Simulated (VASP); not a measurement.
Be2ZnTe5, 8 atoms in the cell. The structure is cubic, space group F-43m (No. 216). Conventional cell: a = 11.198 Å, b = 11.198 Å, c = 11.198 Å, α = 90.00°, β = 90.00°, γ = 90.00°. Be (site symmetry -43m) has 4 Te at 2.30 Å within 3.0 Å. Within 3.4 Å of Zn (site symmetry -43m) lie 4 Te at 2.55 Å. Within 3.0 Å of Te (site symmetry 3m) lie 1 Be at 2.30 Å and 1 Zn at 2.55 Å. The cell was generated, and may not be a known phase.

| Property | Result |
| --- | --- |
| Program | VASP 6.6.1 |
| Task | single point |
| Functional | PBE |
| Potentials or basis | VASP PAW PBE potentials, release 64 (Be, Zn, Te) |
| Cutoff | 600 eV |
| k mesh | 3 × 3 × 3 |
| Occupations | gaussian, width 0.2 eV |
| Spin | no spin polarisation |
| Dipole correction | no |
| Further INCAR settings | ALGO = Normal; EDIFF = 1e-06; NBANDS = 33 |

Potentials or basis: VASP PAW PBE potentials, release 64 (Be, Zn, Te).

Command:

```bash
$ cat potpaw_PBE.64/Be/POTCAR potpaw_PBE.64/Zn/POTCAR potpaw_PBE.64/Te/POTCAR > POTCAR
$ mpirun -np 1 vasp_std > vasp.out
```

Hardware: 1 thread of Intel Xeon 8481C, with other jobs on the host.

Question: Estimate the wall time of this run.

Answer: It took 2 min on 1 thread of Intel Xeon 8481C (shared host), peak memory 0.59 GiB. Counts: scf iterations 18, k points 4.
